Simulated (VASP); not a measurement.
Ta2S: single point with PBE-based screened hybrid

The system is Ta2S.

```xyz
3
Lattice="2.8048 0.0000 0.0000 0.0000 2.8048 0.0000 0.0000 0.0000 7.5337" Properties=species:S:1:pos:R:3 pbc="T T T"
Ta    1.4024    1.4024    1.4007
Ta    1.4024    1.4024    6.1330
S     1.4024    1.4024    3.7669
```

```yaml
Program: VASP 6.6.1
Task: single point
Functional: PBE-based screened hybrid
Potentials_or_basis: VASP PAW PBE potentials, release 64 (Ta_pv, S)
Cutoff: 520 eV
k_mesh: 5 × 5 × 2
Occupations: fermi-dirac, width 0.05 eV
Spin: no spin polarisation
```

The pressure is 0.2 GPa, the largest force is 0.583 eV/Å and the band gap on the k mesh is zero (band 14 reaches 6.12 eV, above the bottom of band 15 at 5.04 eV).

Forces in eV/Å, atoms in the order of the input:
```
Ta   0.000  0.000 -0.583
Ta   0.000  0.000  0.583
S    0.000  0.000  0.000
```

Stress tensor (GPa, compression positive):
```
-2.44  0.00  0.00
 0.00 -2.44  0.00
 0.00  0.00  5.34
```

Levels at points of the mesh, in eV from the Fermi level:
```
           k point  band 12  band 13  band 14  band 15  band 16  band 17
(0.00, 0.00, 0.00)    -2.05    -2.04    -0.12    -0.12     3.82     3.82
(0.00, 0.00, 0.50)    -2.07    -1.31     0.02     0.02     2.71     2.71
```

Wall time 14 min on 1 thread of Intel(R) Xeon(R) Platinum 8488C (Sapphire Rapids), on a shared host, peak memory 0.28 GiB.

Caveat: the k points lie up to 0.45 Å⁻¹ apart; the PAW data sets were made with another functional, which shifts forces and pressure a little; spin-orbit coupling is left out, which moves the levels of the heavy elements.
